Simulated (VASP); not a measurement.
Crystal: Ge3N4.

```
Ge N
1.0
     7.79120    0.00000    0.00000
    -3.89560    6.74738    0.00000
     0.00000    0.00000    2.97651
Ge N
6 8
Cartesian
  -1.4133 5.5662 2.2324
  2.2641 1.5592 0.7441
  4.1139 4.0070 0.7441
  -0.2183 2.7404 2.2324
  1.6315 5.1882 2.2324
  5.3089 1.1812 0.7441
  0.0000 4.4983 2.2324
  3.8956 2.2491 0.7441
  4.9417 4.5198 2.2324
  -1.4434 6.5395 0.7441
  2.4895 4.7276 0.7441
  1.4061 2.0198 2.2324
  -1.0461 2.2276 0.7441
  5.3390 0.2079 2.2324
```

```yaml
Program: VASP 6.6.1
Task: relaxation of cell and atoms
Functional: PBE
Potentials_or_basis: VASP PAW PBE potentials, release 64 (Ge_d, N)
Cutoff: 600 eV
k_mesh: 6 × 6 × 8
Occupations: fermi-dirac, width 0.02 eV
Spin: no spin polarisation
```

At the start: pressure 31.5 GPa; volume 11.18 Å³/atom.

Problem. How do energy, volume and symmetry change on relaxing?

Solution. Over 27 steps the energy falls by 136.6 meV/atom and the volume is 12.70 Å³/atom (+13.6 %); space group P6_3/m (No. 176, to 0.1 Å) before and after.

Step by step:
```tsv
step	energy change (eV)	largest force (eV/Å)	pressure (GPa)	volume (Å³)
1	0.0000	0.3887	31.51	156.48
2	0.7306	0.2471	-21.10	211.73
3	-1.9028	0.0775	-0.90	178.93
4	-1.9051	0.0801	-0.15	178.20
5	-1.9048	0.0821	0.31	177.75
6	-1.9062	0.0689	0.30	177.74
7	-1.9065	0.0943	0.31	177.73
8	-1.9078	0.0657	0.03	177.98
9	-1.9085	0.0521	-0.39	178.36
10	-1.9096	0.0434	-0.32	178.26
11	-1.9105	0.0777	-0.18	178.06
12	-1.9114	0.0364	0.08	177.78
13	-1.9115	0.0247	0.28	177.57
14	-1.9116	0.0215	0.24	177.63
15	-1.9120	0.0295	0.08	177.76
16	-1.9120	0.0447	-0.02	177.84
17	-1.9124	0.0164	-0.12	177.92
18	-1.9124	0.0140	-0.17	177.96
19	-1.9126	0.0191	0.03	177.74
20	-1.9126	0.0181	0.01	177.75
21	-1.9126	0.0065	0.04	177.73
22	-1.9126	0.0074	0.04	177.72
23	-1.9127	0.0066	-0.02	177.78
24	-1.9127	0.0059	0.01	177.77
25	-1.9127	0.0063	-0.02	177.78
26	-1.9127	0.0061	-0.01	177.77
27	-1.9127	0.0021	-0.02	177.78
```

Final structure:
```cif
data_structure
_symmetry_space_group_name_H-M 'P 1'
_symmetry_Int_Tables_number 1
_cell_length_a 8.1228
_cell_length_b 8.1228
_cell_length_c 3.1113
_cell_angle_alpha 90.000
_cell_angle_beta 90.000
_cell_angle_gamma 120.000
_cell_volume 177.78
loop_
_atom_site_label
_atom_site_type_symbol
_atom_site_fract_x
_atom_site_fract_y
_atom_site_fract_z
_atom_site_occupancy
Ge1 Ge 0.23516 0.82892 0.75000 1
Ge2 Ge 0.40624 0.23516 0.25000 1
Ge3 Ge 0.82892 0.59376 0.25000 1
Ge4 Ge 0.17108 0.40624 0.75000 1
Ge5 Ge 0.59376 0.76484 0.75000 1
Ge6 Ge 0.76484 0.17108 0.25000 1
N1 N 0.33333 0.66667 0.75000 1
N2 N 0.66667 0.33333 0.25000 1
N3 N 0.97234 0.66956 0.75000 1
N4 N 0.30279 0.97234 0.25000 1
N5 N 0.66956 0.69721 0.25000 1
N6 N 0.33044 0.30279 0.75000 1
N7 N 0.02766 0.33044 0.25000 1
N8 N 0.69721 0.02766 0.75000 1
```

Time and hardware: the PBE cell relaxation behind this (14 atoms in its input) took 66 min of wall time on 4 MPI ranks of virtual AMD Turin. Command: `mpirun -np 4 vasp_std > vasp.out`. The host was shared with other jobs.
